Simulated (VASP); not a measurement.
# In2S (Amm2) in VASP: a series of runs, part 2 of 2

VASP 6.6.1. Earlier steps stand in the parts before.

### 3 Single point, PBE

INCAR reads:

```
SYSTEM = In2S
PREC     = Accurate       ! precision mode
ENCUT    = 500            ! plane-wave cutoff, eV
EDIFF    = 1E-6           ! SCF threshold, eV
ISMEAR   = 0              ! smearing method
SIGMA    = 0.15           ! smearing width, eV
LREAL    = .FALSE.        ! projectors in reciprocal space
LASPH    = .TRUE.         ! aspherical terms in the spheres
NELM     = 120            ! most SCF steps
ALGO     = Normal         ! electronic algorithm
ISIF     = 2              ! what is computed and relaxed
LWAVE    = .FALSE.        ! write WAVECAR
LCHARG   = .TRUE.         ! write CHGCAR
GGA      = PE             ! functional
LELF     = .TRUE.         ! ELF
LVHAR    = .TRUE.       
NBANDS   = 41             ! bands
GGA_COMPAT= .FALSE.
```

KPOINTS reads:

```
regular mesh
0
G
  2 2 2
  0 0 0
```

POSCAR reads:

```
In2S
1.0
    7.2920536722      0.0000000000      0.0000000000
    0.0000000000      3.4839788056      3.9537688119
    0.0000000000     -3.4839788056      3.9537688119
In S
4 2
Direct
    0.2515645126      0.6267740095      0.6267740095
    0.7484354874      0.6267740095      0.6267740095
    0.5000000000      0.1288975561      0.5690262089
    0.5000000000      0.5690262089      0.1288975561
    0.0000000000      0.4124552909      0.4124552909
    0.5000000000      1.0704929051      1.0704929051
```

Potentials or basis: VASP PAW PBE potentials, release 64 (In_d, S).

Started as:

```sh
$ cat potpaw_PBE.64/In_d/POTCAR potpaw_PBE.64/S/POTCAR > POTCAR
$ mpirun -np 1 vasp_std > vasp.out
```

OUTCAR:

```text
SYSTEM = In2S
   PREC = Accurate
   ENCUT = 500
   EDIFF = 1E-6
   ISMEAR = 0
   LREAL = .FALSE.
   LASPH = .TRUE.
   NELM = 120
   ISIF = 2
   GGA = PE

 ion  position               nearest neighbor table
   1  0.252  0.627  0.627-   5 2.50   4 3.19   3 3.19   4 3.23   3 3.23   2 3.62   2 3.67
   2  0.748  0.627  0.627-   5 2.50   4 3.19   3 3.19   4 3.23   3 3.23   1 3.62   1 3.67
   3  0.500  0.129  0.569-   6 2.62   6 2.68   4 3.07   1 3.19   2 3.19   1 3.23   2 3.23   4 3.90
                             4 3.98   4 3.98
   4  0.500  0.569  0.129-   6 2.62   6 2.68   3 3.07   1 3.19   2 3.19   1 3.23   2 3.23   3 3.90
                             3 3.98   3 3.98
   5  0.000  0.412  0.412-   1 2.50   2 2.50
   6  0.500  0.070  0.070-   3 2.62   4 2.62   3 2.68   4 2.68

  LATTYP: Found a base centered orthorhombic cell.
 ALAT       =     6.9679576112
 B/A-ratio  =     1.1348429576
 C/A-ratio  =     1.0465123468

  Lattice vectors:

 A1 = (   0.0000000000,   3.4839788056,  -3.9537688119)
 A2 = (   0.0000000000,   3.4839788056,   3.9537688119)
 A3 = (   7.2920536722,   0.0000000000,   0.0000000000)

Analysis of symmetry for initial positions (statically):
=====================================================================
 Subroutine PRICEL returns:
 Original cell was already a primitive cell.

 Routine SETGRP: Setting up the symmetry group for a
 base centered orthorhombic supercell.

 Subroutine GETGRP returns: Found  4 space group operations
 (whereof  4 operations were pure point group operations)
 out of a pool of  8 trial point group operations.

The static configuration has the point symmetry C_2v.

Analysis of symmetry for dynamics (positions and initial velocities):
=====================================================================
 Subroutine PRICEL returns:
 Original cell was already a primitive cell.

 Routine SETGRP: Setting up the symmetry group for a
[... 116 lines left out ...]
  volume/ion in A,a.u.               =      33.48       225.95
  Fermi-wavevector in a.u.,A,eV,Ry     =   1.118096  2.112896 17.009184  1.250140
  Thomas-Fermi vector in A             =   2.254725
   LORBIT       =      0    0 simple, 1 ext, 2 COOP (PROOUT), +10 PAW based schemes
   GGA     = PE    functional components
   LHFCALC =     F    Hartree Fock is set to
   AEXX    =    0.0000 exact exchange contribution
   IVDW    =     0    specifies the selected vdW correction
   LEPSILON=     F    determine dielectric tensor
   LRPA    =     F    only Hartree local field effects (RPA)
 non-spin polarized calculation
 Gauss-broadening in eV      SIGMA  =   0.15
  energy-cutoff  :      500.00
  volume of cell :      200.89
 maximum number of plane-waves:      5145
 NGX is ok and might be reduce to    54

 number of electron      63.9999995 magnetization

 Free energy of the ion-electron system (eV)
  ---------------------------------------------------
  ext. energy  EPLUGINS =         0.00000000
  ---------------------------------------------------
  free energy    TOTEN  =       -18.47422058 eV

  energy without entropy =      -18.47075032  energy(sigma->0) =      -18.47248545

 E-fermi :   3.5466     XC(G=0):  -8.1477

 val. band max:        3.3447638534   @ k =   0.0000   0.5000   0.5000
 cond. band min:       3.7483116365   @ k =   0.5000   0.5000   0.5000
 fundamental gap:      0.4035477831
 Fermi energy:         3.5465783396

 k-point     1 :       0.0000    0.0000    0.0000
  band No.  band energies     occupation
      1     -11.8910      2.00000
      2     -11.4197      2.00000
      3     -11.3496      2.00000
      4     -11.2933      2.00000
      5     -11.2836      2.00000
      6     -11.2655      2.00000
[... 253 lines left out ...]
     40       9.2606      0.00000
     41       9.3400      0.00000

------------------------ aborting loop because EDIFF is reached ----------------------------------------

  FORCE on cell =-STRESS in cart. coord.  units (eV):
  Direction    XX          YY          ZZ          XY          YZ          ZX
  --------------------------------------------------------------------------------------
  -------------------------------------------------------------------------------------
  Total        0.1691049      0.1716164     -0.0414419      0.0000000      0.0000000      0.0000000
  in kB        1.3486526      1.3686829     -0.3305096      0.0000000      0.0000000      0.0000000
  external PRESSURE =       0.7956086 kB  Pullay stress =       0.0000000 kB

 VOLUME and BASIS-vectors are now :
 -----------------------------------------------------------------------------
  energy-cutoff  :      500.00
  volume of cell :      200.89
      direct lattice vectors                 reciprocal lattice vectors
     7.292053672  0.000000000  0.000000000     0.137135579  0.000000000  0.000000000
     0.000000000  3.483978806  3.953768812     0.000000000  0.143514076  0.126461618
     0.000000000 -3.483978806  3.953768812     0.000000000 -0.143514076  0.126461618

 POSITION                                       TOTAL-FORCE (eV/Angst)
 -----------------------------------------------------------------------------------
      1.83442      0.00000      4.95624        -0.014358      0.000000     -0.025342
      5.45763      0.00000      4.95624         0.014358      0.000000     -0.025342
      3.64603     -1.53340      2.75943         0.000000     -0.019302      0.001873
      3.64603      1.53340      2.75943         0.000000      0.019302      0.001873
      0.00000      0.00000      3.26151         0.000000      0.000000      0.014022
      3.64603      0.00000      0.55743         0.000000      0.000000      0.032916
 -----------------------------------------------------------------------------------
    total drift:                                0.000000      0.000001     -0.000723

  FREE ENERGIE OF THE ION-ELECTRON SYSTEM (eV)
  ---------------------------------------------------
  free  energy   TOTEN  =       -18.4742205811 eV

  energy  without entropy=      -18.4707503219  energy(sigma->0) =      -18.47248545
```

Run time: 67 s. Hardware: 1 thread of Intel Xeon 8481C, shared host; peak memory 0.28 GiB.

What came out:

```yaml
Free_energy: -18.4742 eV
Pressure: 0.1 GPa
Largest_force: 0.033 eV/Å
Band_gap_on_the_k_mesh: 0.40 eV (least direct gap 0.63 eV)
```

Forces on the atoms (eV/Å):
```
In  -0.014  0.000 -0.025
In   0.014  0.000 -0.025
In   0.000 -0.019  0.002
In   0.000  0.019  0.002
S    0.000  0.000  0.014
S    0.000  0.000  0.033
```

Caveat: the k points lie up to 0.60 Å⁻¹ apart; spin-orbit coupling is left out, which moves the levels of the heavy elements. A k mesh can miss the band edges.
